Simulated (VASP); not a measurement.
SrTiO3, 5 atoms in the cell. The structure is cubic, space group Pm-3m (No. 221). The conventional cell has a = 3.905 Å, b = 3.905 Å, c = 3.905 Å, α = 90.00°, β = 90.00°, γ = 90.00°. Within 3.6 Å of Sr (site symmetry m-3m) lie 12 O at 2.76 Å and 8 Ti at 3.38 Å. Ti (site symmetry m-3m) has 6 O at 1.95 Å within 2.6 Å. O (site symmetry 4/mmm) has 2 Ti at 1.95 Å within 2.6 Å. 

| Property | Result |
| --- | --- |
| Program | VASP 6.6.1 |
| Task | relaxation of cell and atoms |
| Functional | PBE |
| Dispersion | D3(BJ) |
| Potentials or basis | VASP PAW PBE potentials, release 64 (Sr_sv, Ti_sv, O) |
| Cutoff | 600 eV |
| k mesh | 8 × 8 × 8 |
| Occupations | gaussian, width 0.02 eV |
| Spin | no spin polarisation |
| Target pressure | 5 GPa |
| Dipole correction | no |
| Further INCAR settings | ALGO = Normal; EDIFF = 1e-07; IBRION = 2; EDIFFG = -0.002; NSW = 100; ISIF = 3 |

Potentials or basis: VASP PAW PBE potentials, release 64 (Sr_sv, Ti_sv, O).

Run with:

```bash
$ cat potpaw_PBE.64/Sr_sv/POTCAR potpaw_PBE.64/Ti_sv/POTCAR potpaw_PBE.64/O/POTCAR > POTCAR
$ mpirun -np 1 vasp_std > vasp.out
```

Hardware: 1 thread of Intel Xeon 8481C (shared host).

Q: Estimate the wall time of this run.

A: Run time: 2.6 min on 1 thread of Intel Xeon 8481C (shared host), peak memory 0.24 GiB. Counts: scf iterations 41, k points 35, ion steps 3.
